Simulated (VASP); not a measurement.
Something may be wrong with this VASP 6.6.1 calculation of Ni.

INCAR

```
METAGGA = LAK
ISPIN = 2
MAGMOM = 1
LORBIT = 11
ISMEAR = -5
SIGMA = 0.07
LWAVE = F
LCHARG = F
ISIF = 2
PREC = Accurate
LASPH = T
LREAL = F
ALGO = Normal
EDIFF = 1E-6
NELM = 78
GGA_COMPAT = F
ENCUT = 350
LMAXMIX = 4
LMIXTAU = T
```

Contents of KPOINTS:

```
Automatic mesh
0
Gamma
  1 1 1
  0 0 0
```

Contents of POSCAR:

```
Ni
1.0
    0.0000000000      1.7375729330      1.7201972037
    1.7375729330      0.0000000000      1.7201972037
    1.7375729330      1.7375729330      0.0000000000
Ni
1
Direct
    0.0000000000      0.0000000000      0.0000000000
```

Potentials or basis: VASP PAW PBE potentials, release 64 (Ni).

Run with:

```console
$ cat potpaw_PBE.64/Ni/POTCAR > POTCAR
$ mpirun -np 2 vasp_std > vasp.out
```

OUTCAR:

```text
METAGGA = LAK
   ISPIN = 2
   LORBIT = 11
   ISMEAR = -5
   ISIF = 2
   PREC = Accurate
   LASPH = T
   LREAL = F
   EDIFF = 1E-6
   NELM = 78
   ENCUT = 350

|       ---->  I REFUSE TO CONTINUE WITH THIS SICK JOB ... BYE!!! <----       |
|                                                                             |
 -----------------------------------------------------------------------------
```

On the terminal:

```text
POSCAR found type information on POSCAR Ni
 POSCAR found :  1 types and       1 ions
[... 25 lines left out ...]

1
1
```

Problem. Diagnose the run.

Solution. The program refused the input. The input holds a flaw that was put in on purpose: tetrahedra on too few k points (ISMEAR = -5; KPAR = left out; k = 1 × 1 × 1).
